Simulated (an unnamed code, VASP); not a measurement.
One calculation of As, two programs

```
As
1.0
     2.95814    0.00000    0.00000
    -1.47907    2.56182    0.00000
     0.00000    0.00000   10.06788
As
4
Direct
  0.00000 0.00000 0.00000
  0.00000 0.00000 0.50000
  0.33333 0.66667 0.25000
  0.66667 0.33333 0.75000
```

Alike in both runs: functional r2SCAN; k mesh 12 × 12 × 4; occupations fermi-dirac, width 0.1 eV; no spin polarisation.

The unnamed code relaxed the structure, and its values are those at the end. VASP's run is a single point on that final structure, the one shown.

|  | VASP | unnamed code |
| --- | --- | --- |
| version | VASP 6.6.1 | unnamed code |
| potentials or method | VASP PAW PBE potentials, release 64 (As) | plane waves (500 eV) with PAW, scalar-relativistic |
| plane-wave cutoff (eV) | 550 | 500 |
| valence electrons in the cell | 20 | 60 |

|  | VASP | unnamed code | unnamed code less VASP |
| --- | --- | --- | --- |
| pressure (GPa) | -0.1 | 0.0 | +0.07 |

VASP's potentials were made for PBE, not for r2SCAN. VASP's potentials hold 20 valence electrons a cell and the unnamed code's 60, so a difference there can come from the potentials and not from the codes.

Cost of the runs:

- unnamed code: 115 s of wall time on 1 thread of an Intel Xeon Platinum 8259CL (Skylake/Cascade Lake), started by `dft run input.yaml --threads 1 --pin off --max-ram 3584MiB --backend cpu --events-out ev --progress --plain --runs-dir out`.

Each time is that of a single run on a shared host, so it is rough. The unnamed code's time covers its whole relaxation, of 6 steps. The unnamed code was a development build. These times show the scale of the cost.
